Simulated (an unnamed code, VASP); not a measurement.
# SiSn4 in VASP and in the unnamed code

```
Si Sn
1.0
     3.84196   -4.56989    0.00000
     3.84196    4.56989    0.00000
     0.00000    0.00000    3.85348
Si Sn
1 4
Direct
  0.50000 0.50000 0.50000
  0.79926 0.20074 0.50000
  0.23881 0.23881 0.00000
  0.76119 0.76119 0.00000
  0.20074 0.79926 0.50000
```

Change from the starting cell: species swapped into the FeCl4 type (Cmmm, No. 65).

Alike in both runs: functional PBE; k mesh 4 × 4 × 6; occupations gaussian, width 0.1 eV; no spin polarisation.

The unnamed code relaxed the structure, and its values are those at the end. VASP's run is a single point on that final structure, the one shown.

|  | VASP | unnamed code |
| --- | --- | --- |
| version | VASP 6.6.1 | unnamed code |
| potentials or method | VASP PAW PBE potentials, release 64 (Si, Sn_d) | scalar-relativistic, plane waves, PAW |
| plane-wave cutoff (eV) | 520 | 420 |
| valence electrons in the cell | 60 | 60 |

VASP gave:

| Item | Value |
| --- | --- |
| gap on the k mesh at the Fermi level (eV) | none |
| pressure (GPa) | -0.1 |
| rms of the force components (eV/Å) | 0.004 |

Task: Which values does the unnamed code return?

Result: gap on the k mesh at the Fermi level (eV): none; pressure (GPa): -0.1; rms of the force components (eV/Å): 0.005.

A gap of «none» marks a metal or a gap that the smearing closes.

Cost of the runs:

- unnamed code: 55 s of wall time on 1 thread of an Intel Xeon Platinum 8488C (Sapphire Rapids), started by `dft run input.yaml --threads 1 --pin off --max-ram 2560MiB --backend cpu --events-out ev --progress --plain --runs-dir out`.

Each run was timed once on a host shared with other jobs, which can slow it. The unnamed code's time covers its whole relaxation, of 9 steps. The unnamed code was a development build.
